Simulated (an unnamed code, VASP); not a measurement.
# One calculation of YMnI5, two programs

```
Y Mn I
1.0
     5.17766    0.00000    0.00000
     0.00000    5.17766    0.00000
     0.00000    0.00000    8.87850
Y Mn I
1 1 5
Direct
  0.00000 0.00000 0.00000
  0.00000 0.00000 0.50000
  0.50000 0.50000 0.00000
  0.50000 0.00000 0.70763
  0.00000 0.50000 0.70763
  0.50000 0.00000 0.29237
  0.00000 0.50000 0.29237
```

Change from the starting cell: species swapped into the YIn5Co type (P4/mmm, No. 123).

Alike in both runs: task relaxation of cell and atoms; functional PBE; k mesh 8 × 8 × 4; occupations gaussian, width 0.1 eV; collinear spin.

```csv
,VASP,unnamed code
version,VASP 6.6.1,unnamed code
potentials or method,"VASP PAW PBE potentials, release 64 (Y_sv, Mn_pv, I)","scalar-relativistic, plane waves, PAW"
plane-wave cutoff (eV),600,420
valence electrons in the cell,59,111
```

|  | VASP | unnamed code | unnamed code less VASP |
| --- | --- | --- | --- |
| gap on the k mesh at the Fermi level, each at its own relaxed structure (eV) | none | none | - |
| net moment per atom (μB) | 0.72 | 0.72 | 0.000 |
| size of the moment on the site where the two differ most (μB) | 4.36 | 4.52 | +0.167 |
| relaxed volume (Å³/atom) | 33.77 | 33.77 | 0.000 |
| relaxed length of the cell vector where the two differ most in proportion (Å) | 8.816 | 8.828 | +0.0125 |

Site moments also hang on the region over which each program counts them. A gap of «none» marks a metal or a gap that the smearing closes. VASP's potentials hold 59 valence electrons a cell and the unnamed code's 111, so a difference there can come from the potentials and not from the codes.

Spin-orbit coupling is off throughout.

Cost of the runs:

|  | VASP | unnamed code |
| --- | --- | --- |
| wall time | not given | 8.8 min |
| run on | 4 cores (one MPI rank each) | 1 thread |
| processor | Intel Xeon Platinum 8259CL (Skylake/Cascade Lake) | Arm Neoverse V1 |
| launch command | `mpirun -np 4 vasp_std > vasp.out` | `dft run input.yaml --threads 1 --pin off --max-ram 2560MiB --backend cpu --events-out ev --progress --plain --runs-dir out` |

Each run was timed once on a shared host, so it is rough. The unnamed code's time covers its whole relaxation, of 4 steps. The unnamed code was a development build. These times show the scale of the cost.
